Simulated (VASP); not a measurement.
The system is AlH3.

```
CELL_PARAMETERS angstrom
-3.21262 3.21262 1.75373
3.21262 -3.21262 1.75373
3.21262 3.21262 -1.75373
ATOMIC_POSITIONS crystal
Al 0.00000 0.00000 0.00000
Al 0.75000 0.25000 0.50000
H 0.50000 0.50000 0.00000
H 0.87500 0.62500 0.75000
H 0.87500 0.12500 0.25000
H 0.87500 0.12500 0.75000
H 0.37500 0.12500 0.25000
H 0.25000 0.75000 0.50000
```

The cell was built from a structure type or drawn by symmetry, and may not be a known phase.

- Program: VASP 6.6.1
- Task: relaxation of cell and atoms
- Functional: PBE
- Potentials or basis: VASP PAW PBE potentials, release 64 (Al, H)
- Cutoff: 600 eV
- k mesh: 6 × 6 × 6
- Occupations: gaussian, width 0.1 eV
- Spin: no spin polarisation

At the start: pressure 5.9 GPa; volume 9.05 Å³/atom.

**Question.** How do energy, volume and symmetry change on relaxing?

**Answer.** Over 6 steps the energy falls by 38.2 meV/atom and the volume is 9.93 Å³/atom (+9.8 %); space group I4_1/amd (No. 141, to 0.1 Å) before and after.

Step by step:
```tsv
step	energy change (eV)	largest force (eV/Å)	pressure (GPa)	volume (Å³)
1	0.0000	0.0000	5.89	72.40
2	-0.1925	0.0000	2.48	75.91
3	-0.2868	0.0000	-0.96	80.52
4	-0.2877	0.0000	-1.26	80.99
5	-0.3021	0.0000	-0.58	80.08
6	-0.3052	0.0000	-0.09	79.46
```

Final structure:
```xyz
8
Lattice="-3.4276 3.4276 1.6910 3.4276 -3.4276 1.6910 3.4276 3.4276 -1.6910" Properties=species:S:1:pos:R:3 pbc="T T T"
Al    0.0000    0.0000    0.0000
Al    0.0000    3.4276    0.8455
H     0.0000    0.0000    1.6910
H     1.7138    3.4276    1.2682
H    -1.7138    3.4276    1.2682
H     0.0000    5.1414    0.4227
H     0.0000    1.7138    0.4227
H     3.4276    0.0000    0.8455
```

Time and hardware: the PBE cell relaxation behind this (8 atoms in its input) took 79 s of wall time on one MPI rank of Intel Xeon 6975P-C (Granite Rapids). The command was `mpirun -np 1 vasp_std > vasp.out`. The host was shared with other jobs.
